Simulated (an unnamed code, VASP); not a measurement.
## B2AsN in VASP and in the unnamed code

```xyz
4
Lattice="1.5100 0.8718 4.9512 -1.5100 0.8718 4.9512 0.0000 -1.7436 4.9512" Properties=species:S:1:pos:R:3 pbc="T T T"
N     0.0000    0.0000    0.0599
As    0.0000    0.0000    7.4175
B     0.0000    0.0000    9.4642
B     0.0000    0.0000    1.6256
```

Alike in both runs: task single point; functional r2SCAN; k mesh 10 × 10 × 10; occupations fermi-dirac, width 0.02 eV; no spin polarisation.

```csv
,VASP,unnamed code
version,VASP 6.6.1,unnamed code
potentials or method,"VASP PAW PBE potentials, release 64 (N, As, B)","plane waves, PAW"
plane-wave cutoff (eV),660,500
valence electrons in the cell,16,26
```

The unnamed code gave:

| Property | Result |
| --- | --- |
| pressure (GPa) | 0.0 |
| traceless stress, the component that is largest in VASP (GPa) | 0.02 |
| rms of the force components (eV/Å) | 0.003 |

Task: Which values does VASP return?

Result: Pressure (GPa): 0.7; traceless stress, the component that is largest in VASP (GPa): 0.17; rms of the force components (eV/Å): 0.019.

VASP's potentials were made for PBE, not for r2SCAN. Atom by atom the forces differ by 0.021 eV/Å (rms over components). With one functional, cell and mesh, what is left measures potentials, basis and numerics. VASP's potentials hold 16 valence electrons a cell and the unnamed code's 26, so a difference there can come from the potentials and not from the codes.

Run times:

|  | VASP | unnamed code |
| --- | --- | --- |
| wall time | not given | 9.9 s |
| run on | 1 core | 2 threads |
| processor | AMD EPYC (Zen 3) | Arm Neoverse V2 |
| launch command | `mpirun -np 1 vasp_std > vasp.out` | `dft run input.yaml --threads 2 --pin off --max-ram 2764MiB --backend cpu --events-out ev --progress --plain --runs-dir out` |

Each run was timed once on a host shared with other jobs, which can slow it. A time includes anything else that the run computed. The unnamed code was a development build.
